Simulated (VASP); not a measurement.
# MgNb2O5: single point with PBE

The system is MgNb2O5.

```
Mg Nb O
1.0
    -3.48233    3.48233    2.60297
     3.48233   -3.48233    2.60297
     3.48233    3.48233   -2.60297
Mg Nb O
1 2 5
Direct
  0.00000 0.00000 0.00000
  0.25000 0.75000 0.50000
  0.75000 0.25000 0.50000
  0.00363 0.71273 0.71635
  0.71273 0.99637 0.70910
  0.28727 0.00363 0.29090
  0.99637 0.28727 0.28365
  0.50000 0.50000 0.00000
```

The cell was generated, and may not be a known phase.

```yaml
Program: VASP 6.6.1
Task: single point
Functional: PBE
Potentials_or_basis: VASP PAW PBE potentials, release 64 (Mg, Nb_sv, O)
Cutoff: 600 eV
k_mesh: 3 × 3 × 3
Occupations: gaussian, width 0.15 eV
Spin: no spin polarisation
```

```yaml
Pressure: -0.4 GPa
Largest_force: 0.022 eV/Å
Band_gap_on_the_k_mesh: 0.23 eV (least direct gap 0.37 eV)
```

Forces on the atoms (eV/Å):
```
Mg   0.000  0.000  0.000
Nb   0.000  0.000  0.000
Nb   0.000  0.000  0.000
O    0.019 -0.011  0.000
O    0.011  0.019  0.000
O   -0.011 -0.019  0.000
O   -0.019  0.011  0.000
O    0.000  0.000  0.000
```

Stress tensor (GPa, compression positive):
```
-0.47  0.00  0.00
 0.00 -0.47  0.00
 0.00  0.00 -0.20
```

Levels at points of the mesh, in eV from the valence-band top:
| k point | band 26 | band 27 | band 28 | band 29 | band 30 | band 31 | band 32 | band 33 |
| --- | --- | --- | --- | --- | --- | --- | --- | --- |
| (0.00, 0.00, 0.00) | -1.07 | -0.45 | -0.14 | -0.14 | 0.44 | 0.50 | 2.05 | 2.27 |

Run time: 84 s on 1 thread of Intel(R) Xeon(R) Processor (Emerald Rapids), on a shared host, peak memory 0.34 GiB.

Caveat: the k points lie up to 0.50 Å⁻¹ apart. A k mesh can miss the band edges.
